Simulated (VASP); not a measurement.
# EuZrF4 (P4/mmm) in VASP: notebook

EuZrF4 is run at these levels: PBE; tasks: single point.

Program: VASP 6.6.1. These are calculated values, not measurements. Logs are shortened: lines on timing, memory, paths and dates and some standing lists are left out, and cuts for length are marked.

### Step 1. The cell of the first run

The structure is tetragonal, space group P4/mmm (No. 123). The conventional cell has a = 3.772 Å, b = 3.772 Å, c = 5.335 Å, α = 90.00°, β = 90.00°, γ = 90.00°. Within 3.1 Å of Eu (site symmetry 4/mmm) lie 8 F at 2.38 Å. Within 3.0 Å of Zr (site symmetry 4/mmm) lie 8 F at 2.24 Å. Within 3.0 Å of F (site symmetry 2mm) lie 2 Zr at 2.24 Å and 2 Eu at 2.38 Å and 6 F at 2.42 to 2.92 Å.

### Step 2. Single point, PBE, collinear spin, ferromagnetic start

Input file INCAR:

```
PREC = Accurate ; ENCUT = 520
EDIFF = 1E-6 ; ISMEAR = 0
SIGMA = 0.1 ; LREAL = False
LASPH = True ; NELM = 150
ALGO = Normal ; ISIF = 2
LWAVE = False ; LCHARG = False
ISPIN = 2 ; MAGMOM = 7 0 0 0 0 0
LORBIT = 11 ; LMAXMIX = 6
GGA = PE ; NBANDS = 42
```

Input file KPOINTS:

```
regular mesh
0
Gamma
  4 4 4
```

Input file POSCAR:

```
EuZrF4
1.0
    3.7722206000      0.0000000000      0.0000000000
    0.0000000000      3.7722206000      0.0000000000
    0.0000000000      0.0000000000      5.3346826500
Eu Zr F
1 1 4
Direct
    0.0000000000      0.0000000000      0.0000000000
    0.5000000000      0.5000000000      0.5000000000
    0.5000000000      0.0000000000      0.7265759700
    0.0000000000      0.5000000000      0.2734240300
    0.5000000000      0.0000000000      0.2734240300
    0.0000000000      0.5000000000      0.7265759700
```

Potentials or basis: VASP PAW PBE potentials, release 64 (Eu, Zr_sv, F).

Command:

```console
> cat potpaw_PBE.64/Eu/POTCAR potpaw_PBE.64/Zr_sv/POTCAR potpaw_PBE.64/F/POTCAR > POTCAR
> mpirun -np 1 vasp_std > vasp.out
```

OUTCAR:

```text
PREC = Accurate
   ENCUT = 520
   EDIFF = 1E-6
   ISMEAR = 0
   LREAL = False
   LASPH = True
   NELM = 150
   ISIF = 2
   ISPIN = 2
   LORBIT = 11
   GGA = PE

 ion  position               nearest neighbor table
   1  0.000  0.000  0.000-   3 2.38   4 2.38   5 2.38   6 2.38   4 2.38   6 2.38   3 2.38   5 2.38

   2  0.500  0.500  0.500-   3 2.24   4 2.24   5 2.24   6 2.24   3 2.24   5 2.24   4 2.24   6 2.24

   3  0.500  0.000  0.727-   2 2.24   2 2.24   1 2.38   1 2.38
   4  0.000  0.500  0.273-   2 2.24   2 2.24   1 2.38   1 2.38
   5  0.500  0.000  0.273-   2 2.24   2 2.24   1 2.38   1 2.38
   6  0.000  0.500  0.727-   2 2.24   2 2.24   1 2.38   1 2.38

  LATTYP: Found a simple tetragonal cell.
 ALAT       =     3.7722206000
 C/A-ratio  =     1.4142021943

  Lattice vectors:

 A1 = (   3.7722206000,   0.0000000000,   0.0000000000)
 A2 = (   0.0000000000,   3.7722206000,   0.0000000000)
 A3 = (   0.0000000000,   0.0000000000,   5.3346826500)

Analysis of symmetry for initial positions (statically):
=====================================================================
 Subroutine PRICEL returns:
 Original cell was already a primitive cell.

 Routine SETGRP: Setting up the symmetry group for a
 simple tetragonal supercell.

 Subroutine GETGRP returns: Found 16 space group operations
 (whereof 16 operations were pure point group operations)
 out of a pool of 16 trial point group operations.

The static configuration has the point symmetry D_4h.

Analysis of symmetry for dynamics (positions and initial velocities):
=====================================================================
 Subroutine PRICEL returns:
 Original cell was already a primitive cell.

 Routine SETGRP: Setting up the symmetry group for a
 simple tetragonal supercell.

 Subroutine GETGRP returns: Found 16 space group operations
 (whereof 16 operations were pure point group operations)
 out of a pool of 16 trial point group operations.

The dynamic configuration has the point symmetry D_4h.

Analysis of structural, dynamic, and magnetic symmetry:
=====================================================================
 Subroutine PRICEL returns:
 Original cell was already a primitive cell.

 Routine SETGRP: Setting up the symmetry group for a
 simple tetragonal supercell.

 Subroutine GETGRP returns: Found 16 space group operations
 (whereof 16 operations were pure point group operations)
 out of a pool of 16 trial point group operations.

The overall configuration has the point symmetry D_4h.

 Subroutine INISYM returns: Found 16 space group operations
 (whereof 16 operations are pure point group operations),
 and found     1 'primitive' translations

----------------------------------------------------------------------------------------

                                     Primitive cell

  volume of cell :      75.9107

  direct lattice vectors                    reciprocal lattice vectors
     3.772220600  0.000000000  0.000000000     0.265095843  0.000000000  0.000000000
     0.000000000  3.772220600  0.000000000     0.000000000  0.265095843  0.000000000
     0.000000000  0.000000000  5.334682650     0.000000000  0.000000000  0.187452575

  length of vectors
     3.772220600  3.772220600  5.334682650     0.265095843  0.265095843  0.187452575

  position of ions in fractional coordinates (direct lattice)
     0.000000000  0.000000000  0.000000000
     0.500000000  0.500000000  0.500000000
     0.500000000  0.000000000  0.726575970
     0.000000000  0.500000000  0.273424030
     0.500000000  0.000000000  0.273424030
     0.000000000  0.500000000  0.726575970

  ion indices of the primitive-cell ions
   primitive index   ion index
                 1           1
                 2           2
                 3           3
                 4           4
                 5           5
                 6           6

----------------------------------------------------------------------------------------

 KPOINTS: regular mesh

Automatic generation of k-mesh.
 Grid dimensions read from file:
 generate k-points for:    4    4    4

 Generating k-lattice:

  Cartesian coordinates                     Fractional coordinates (reciprocal lattice)
     0.066273961  0.000000000  0.000000000     0.250000000  0.000000000  0.000000000
     0.000000000  0.066273961  0.000000000     0.000000000  0.250000000  0.000000000
     0.000000000  0.000000000  0.046863144     0.000000000  0.000000000  0.250000000

  Length of vectors
     0.066273961  0.066273961  0.046863144

  Shift w.r.t. Gamma in fractional coordinates (k-lattice)
     0.000000000  0.000000000  0.000000000

 Subroutine IBZKPT returns following result:
 ===========================================

 Found     18 irreducible k-points:

 Following reciprocal coordinates:
            Coordinates               Weight
  0.000000  0.000000  0.000000      1.000000
  0.250000  0.000000  0.000000      4.000000
  0.500000  0.000000  0.000000      2.000000
  0.250000  0.250000  0.000000      4.000000
  0.500000  0.250000  0.000000      4.000000
  0.500000  0.500000  0.000000      1.000000
[... 10 lines left out ...]
  0.500000  0.250000  0.500000      4.000000
  0.500000  0.500000  0.500000      1.000000
   k-points           NKPTS =     18   k-points in BZ     NKDIM =     18   number of bands    NBANDS=     42
   number of dos      NEDOS =    301   number of ions     NIONS =      6
   total plane-waves  NPLWV =  31360
   dimension x,y,z NGX =    28 NGY =   28 NGZ =   40
   dimension x,y,z NGXF=    56 NGYF=   56 NGZF=   80
   ions per type =               1   1   4
   NGX,Y,Z   is equivalent  to a cutoff of  12.34, 12.34, 12.47 a.u.
   NGXF,Y,Z  is equivalent  to a cutoff of  24.68, 24.68, 24.93 a.u.
 SYSTEM =  unknown system
   PREC   = accura    normal or accurate (medium, high low for compatibility)
   ISTART =      0    job   : 0-new  1-cont  2-samecut
   ICHARG =      2    charge: 1-file 2-atom 10-const
   ISPIN  =      2    spin polarized calculation?
   LNONCOLLINEAR =      F non collinear calculations
   LSORBIT =      F    spin-orbit coupling
   LASPH  =      T    aspherical Exc in radial PAW
   ENCUT  =  520.0 eV  38.22 Ry    6.18 a.u.   7.01  7.01  9.92*2*pi/ulx,y,z
   NELM   =    150;   NELMIN=  2; NELMDL= -5     # of ELM steps
   EDIFF  = 0.1E-05   stopping-criterion for ELM
   LREAL  =      F    real-space projection
   EDIFFG = 0.1E-04   stopping-criterion for IOM
   NSW    =      0    number of steps for IOM
   IBRION =     -1    ionic relax: 0-MD 1-quasi-New 2-CG
   NFREE  =      0    steps in history (QN), initial steepest desc. (CG)
   ISIF   =      2    stress and relaxation
   ISYM   =      2    0-nonsym 1-usesym 2-fastsym
   POTIM  = 0.5000    time-step for ionic-motion
   TEBEG  =    0.0;   TEEND  =   0.0 temperature during run
   PSTRESS=    0.0 pullay stress
   NELECT =      57.0000    total number of electrons
   NUPDOWN=      -1.0000    fix difference up-down
   EMIN   =  10.00;   EMAX   =-10.00  energy-range for DOS
   EFERMI =   0.00;   METHOD = LEGACY
   ISMEAR =     0;   SIGMA  =   0.10  broadening in eV -4-tet -1-fermi 0-gaus
   EFERMI_NEDOS =   21; number of points for ismear=-14 and -15
   IALGO  =     38    algorithm
   IMIX   =      4    mixing-type and parameters
     AMIX     =   0.40;   BMIX     =  1.00
     AMIX_MAG =   1.60;   BMIX_MAG =  1.00
  volume/ion in A,a.u.               =      12.65        85.38
  Fermi-wavevector in a.u.,A,eV,Ry     =   1.487986  2.811886 30.124694  2.214103
  Thomas-Fermi vector in A             =   2.601078
   LORBIT       =     11    0 simple, 1 ext, 2 COOP (PROOUT), +10 PAW based schemes
   GGA     = PE    functional components
   LHFCALC =     F    Hartree Fock is set to
   AEXX    =    0.0000 exact exchange contribution
   IVDW    =     0    specifies the selected vdW correction
   LEPSILON=     F    determine dielectric tensor
   LRPA    =     F    only Hartree local field effects (RPA)
 spin polarized calculation
 Gauss-broadening in eV      SIGMA  =   0.10
  energy-cutoff  :      520.00
  volume of cell :       75.91
 maximum number of plane-waves:      2072
   NGX = 15   NGY = 15   NGZ = 19

 number of electron      56.9999943 magnetization       5.1907172

 Free energy of the ion-electron system (eV)
  ---------------------------------------------------
  ext. energy  EPLUGINS =         0.00000000
  ---------------------------------------------------
  free energy    TOTEN  =       -45.00660470 eV

  energy without entropy =      -44.99896990  energy(sigma->0) =      -45.00278730

 E-fermi :   8.1047     XC(G=0): -11.0673

 val. band max:        8.0989106692   @ k =   0.5000   0.0000   0.5000
 cond. band min:       8.1205830676   @ k =   0.5000   0.0000   0.2500
 fundamental gap:      0.0216723984
 Fermi energy:         8.1046654403

 spin component 1

 k-point     1 :       0.0000    0.0000    0.0000
  band No.  band energies     occupation
      1     -41.8713      1.00000
      2     -34.1079      1.00000
      3     -21.2611      1.00000
      4     -19.9275      1.00000
      5     -19.9275      1.00000
      6     -19.8231      1.00000
[... 32 lines left out ...]
     39      12.0623      0.00000
     40      12.9126      0.00000

 k-point     2 :       0.2500    0.0000    0.0000
  band No.  band energies     occupation
      1     -41.8649      1.00000
      2     -34.0920      1.00000
      3     -21.0402      1.00000
      4     -20.9059      1.00000
      5     -19.9203      1.00000
      6     -19.7601      1.00000
[... 677 lines left out ...]
     39      12.2197      0.00000
     40      12.5481      0.00000

 k-point    18 :       0.5000    0.5000    0.5000
  band No.  band energies     occupation
      1     -41.8458      1.00000
      2     -34.0437      1.00000
      3     -21.3239      1.00000
      4     -21.3239      1.00000
      5     -20.0569      1.00000
      6     -19.6167      1.00000
[... 32 lines left out ...]
     39      11.9172      0.00000
     40      11.9172      0.00000
 Fermi energy:         8.1046654403

 spin component 2

 k-point     1 :       0.0000    0.0000    0.0000
  band No.  band energies     occupation
      1     -42.6082      1.00000
      2     -31.0569      1.00000
      3     -21.7539      1.00000
      4     -20.8190      1.00000
      5     -20.8188      1.00000
      6     -19.8416      1.00000
[... 32 lines left out ...]
     39      12.7558      0.00000
     40      13.2840      0.00000

 k-point     2 :       0.2500    0.0000    0.0000
  band No.  band energies     occupation
      1     -42.6019      1.00000
      2     -31.0331      1.00000
      3     -21.5702      1.00000
      4     -21.4948      1.00000
      5     -20.8117      1.00000
      6     -19.7835      1.00000
[... 677 lines left out ...]
     39      12.8750      0.00000
     40      12.9294      0.00000

 k-point    18 :       0.5000    0.5000    0.5000
  band No.  band energies     occupation
      1     -42.5833      1.00000
      2     -30.9603      1.00000
      3     -21.8902      1.00000
      4     -21.8901      1.00000
      5     -20.8738      1.00000
      6     -19.6034      1.00000
[... 32 lines left out ...]
     39      12.6305      0.00000
     40      12.9823      0.00000
 [bands above 40 left out]

------------------------ aborting loop because EDIFF is reached ----------------------------------------

  FORCE on cell =-STRESS in cart. coord.  units (eV):
  Direction    XX          YY          ZZ          XY          YZ          ZX
  --------------------------------------------------------------------------------------
  -------------------------------------------------------------------------------------
  Total       10.4663461     10.4663461     10.1140736      0.0000000     -0.0000000      0.0000000
  in kB      220.9036653    220.9036653    213.4685694      0.0000000     -0.0000000      0.0000000
  external PRESSURE =     218.4253000 kB  Pullay stress =       0.0000000 kB

 VOLUME and BASIS-vectors are now :
 -----------------------------------------------------------------------------
  energy-cutoff  :      520.00
  volume of cell :       75.91
      direct lattice vectors                 reciprocal lattice vectors
     3.772220600  0.000000000  0.000000000     0.265095843  0.000000000  0.000000000
     0.000000000  3.772220600  0.000000000     0.000000000  0.265095843  0.000000000
     0.000000000  0.000000000  5.334682650     0.000000000  0.000000000  0.187452575

 POSITION                                       TOTAL-FORCE (eV/Angst)
 -----------------------------------------------------------------------------------
      0.00000      0.00000      0.00000        -0.000000      0.000000      0.000000
      1.88611      1.88611      2.66734        -0.000000      0.000000      0.000000
      1.88611      0.00000      3.87605        -0.000000     -0.000000      0.010270
      0.00000      1.88611      1.45863         0.000000      0.000000     -0.010270
      1.88611      0.00000      1.45863         0.000000     -0.000000     -0.010270
      0.00000      1.88611      3.87605        -0.000000      0.000000      0.010270
 -----------------------------------------------------------------------------------
    total drift:                                0.000000     -0.000000      0.000000

  FREE ENERGIE OF THE ION-ELECTRON SYSTEM (eV)
  ---------------------------------------------------
  free  energy   TOTEN  =       -45.0066047008 eV

  energy  without entropy=      -44.9989698964  energy(sigma->0) =      -45.00278730

 total charge

# of ion       s       p       d       f       tot
--------------------------------------------------
    1        2.026   5.820   0.318   6.785  14.948
    2        2.102   5.973   1.768   0.000   9.843
    3        1.738   4.413   0.000   0.000   6.151
    4        1.738   4.413   0.000   0.000   6.151
    5        1.738   4.413   0.000   0.000   6.151
    6        1.738   4.413   0.000   0.000   6.151
--------------------------------------------------
tot         11.080  29.443   2.087   6.785  49.395

 magnetization (x)

# of ion       s       p       d       f       tot
--------------------------------------------------
    1       -0.017  -0.119   0.041   6.697   6.602
    2       -0.011  -0.005  -1.168   0.000  -1.184
    3       -0.000  -0.025   0.000   0.000  -0.026
    4       -0.000  -0.025   0.000   0.000  -0.026
    5       -0.000  -0.025   0.000   0.000  -0.026
    6       -0.000  -0.025   0.000   0.000  -0.026
--------------------------------------------------
tot         -0.029  -0.226  -1.127   6.697   5.314
```

It took 84 s on 1 thread of Intel Xeon 6975P-C (Granite Rapids), shared host; peak memory 0.27 GiB.

Results:

```
Free energy                                           : -45.0066 eV
Pressure                                              : 21.8 GPa
Largest force                                         : 0.010 eV/Å
Net moment                                            : 5.19 μB per cell
Site moments                                          : Eu +6.60; Zr -1.18; F -0.03 μB
Valence electrons inside the program's atomic spheres : Eu 14.95; Zr 9.84; F 6.15
```

Forces on the atoms (eV/Å):
```
Eu   0.000  0.000  0.000
Zr   0.000  0.000  0.000
F    0.000  0.000  0.010
F    0.000  0.000 -0.010
F    0.000  0.000 -0.010
F    0.000  0.000  0.010
```

Caveat: the k points lie up to 0.42 Å⁻¹ apart; spin-orbit coupling is left out, which moves the levels of the heavy elements; a cell with one magnetic atom can't hold antiferromagnetic order, which such compounds often take; without U or exact exchange the f levels are misplaced, which can close gaps and shift moments and volumes. With open d or f shells a metallic result of PBE can be an artefact of self-interaction; +U or a hybrid may open a gap.

### Step 3. Single point, PBE, collinear spin, ferromagnetic start

This run uses another cell than the first one, of 15.11 Å³/atom, 1.195 times its volume.

Input file INCAR:

```
SYSTEM = EuZrF4
PREC     = Accurate       ! precision mode
ENCUT    = 520            ! plane-wave cutoff, eV
EDIFF    = 1E-7           ! SCF threshold, eV
ISMEAR   = 0              ! smearing method
SIGMA    = 0.1            ! smearing width, eV
LREAL    = .False.        ! projectors in reciprocal space
LASPH    = .True.         ! aspherical terms in the spheres
NELM     = 150            ! most SCF steps
ALGO     = Normal         ! electronic algorithm
ISIF     = 2              ! what is computed and relaxed
LWAVE    = .False.        ! write WAVECAR
LCHARG   = .True.         ! write CHGCAR
ISPIN    = 2              ! spin polarisation
MAGMOM   = 7 0 0 0 0 0    ! initial moments
LORBIT   = 11             ! projections on sites
LMAXMIX  = 6              ! l up to which the mixer works
GGA      = PE             ! functional
LELF     = .True.         ! ELF
LVHAR    = .True.       
NBANDS   = 42             ! bands
```

Input file KPOINTS:

```
Automatic mesh
0
Gamma
  4 4 4
  0 0 0
```

Input file POSCAR:

```
EuZrF4
1.0
    4.0230284609      0.0000000000      0.0000000000
    0.0000000000      4.0230284609      0.0000000000
    0.0000000000      0.0000000000      5.6034075100
Eu Zr F
1 1 4
Direct
    0.0000000000      0.0000000000      0.0000000000
    0.5000000000      0.5000000000      0.5000000000
    0.5000000000      0.0000000000      0.7275246839
    0.0000000000      0.5000000000      0.2724753161
    0.5000000000      0.0000000000      0.2724753161
    0.0000000000      0.5000000000      0.7275246839
```

Potentials or basis: VASP PAW PBE potentials, release 64 (Eu, Zr_sv, F).

Command:

```console
> cat potpaw_PBE.64/Eu/POTCAR potpaw_PBE.64/Zr_sv/POTCAR potpaw_PBE.64/F/POTCAR > POTCAR
> mpirun -np 1 vasp_std > vasp.out
```

Run time: 3.5 min. Hardware: 1 thread of Intel Xeon 6975P-C (Granite Rapids), shared host; peak memory 0.29 GiB.

The run converged. Its results:

```yaml
Free_energy: -45.8825 eV
Pressure: -0.3 GPa
Largest_force: 0.006 eV/Å
Net_moment: 5.06 μB per cell
Site_moments: Eu +6.64; Zr -1.28; F -0.02 μB
Valence_electrons_inside_the_program's_atomic_spheres: Eu 14.83; Zr 9.68; F 6.10
```

Forces in eV/Å, atoms in the order of the input:
```
Eu   0.000  0.000  0.000
Zr   0.000  0.000  0.000
F    0.000  0.000  0.006
F    0.000  0.000 -0.006
F    0.000  0.000 -0.006
F    0.000  0.000  0.006
```

Stress tensor (GPa, compression positive):
```
-0.29  0.00  0.00
 0.00 -0.29  0.00
 0.00  0.00 -0.17
```

Levels at points of the mesh, in eV from the Fermi level:
Spin up:
| k point | band 27 | band 28 | band 29 | band 30 | band 31 | band 32 | band 33 | band 34 | band 35 | band 36 |
| --- | --- | --- | --- | --- | --- | --- | --- | --- | --- | --- |
| (0.00, 0.00, 0.00) | -0.36 | -0.36 | -0.28 | -0.25 | -0.25 | -0.19 | 0.80 | 1.54 | 1.84 | 1.92 |
| (0.50, 0.00, 0.00) | -0.34 | -0.34 | -0.31 | -0.24 | -0.20 | 0.80 | 1.80 | 1.94 | 2.01 | 2.40 |
| (0.50, 0.50, 0.00) | -0.33 | -0.32 | -0.32 | -0.31 | -0.17 | 0.00 | 1.09 | 1.47 | 1.47 | 2.68 |
| (0.00, 0.00, 0.50) | -0.36 | -0.30 | -0.25 | -0.25 | -0.23 | 0.70 | 1.35 | 1.76 | 2.13 | 2.50 |
| (0.50, 0.00, 0.50) | -0.34 | -0.34 | -0.33 | -0.24 | -0.21 | 1.40 | 1.55 | 1.79 | 2.42 | 2.45 |
| (0.50, 0.50, 0.50) | -0.38 | -0.32 | -0.32 | -0.32 | -0.18 | 0.62 | 1.35 | 1.64 | 1.64 | 1.69 |
Spin down:
| k point | band 24 | band 25 | band 26 | band 27 | band 28 | band 29 |
| --- | --- | --- | --- | --- | --- | --- |
| (0.00, 0.00, 0.00) | -6.95 | -1.20 | -0.23 | -0.05 | 1.75 | 1.90 |
| (0.50, 0.00, 0.00) | -7.00 | -0.85 | -0.04 | 1.34 | 1.84 | 2.20 |
| (0.50, 0.50, 0.00) | -7.01 | -0.95 | -0.35 | 0.93 | 0.93 | 2.06 |
| (0.00, 0.00, 0.50) | -7.14 | -0.46 | -0.20 | 0.60 | 1.55 | 2.29 |
| (0.50, 0.00, 0.50) | -7.25 | -0.37 | -0.06 | 1.07 | 1.99 | 2.17 |
| (0.50, 0.50, 0.50) | -7.14 | -0.31 | -0.24 | 0.78 | 1.00 | 1.00 |

Caveat: the k points lie up to 0.39 Å⁻¹ apart; spin-orbit coupling is left out, which moves the levels of the heavy elements; a cell with one magnetic atom can't hold antiferromagnetic order, which such compounds often take; without U or exact exchange the f levels are misplaced, which can close gaps and shift moments and volumes. The state reached can hang on the start; a lower one may exist.
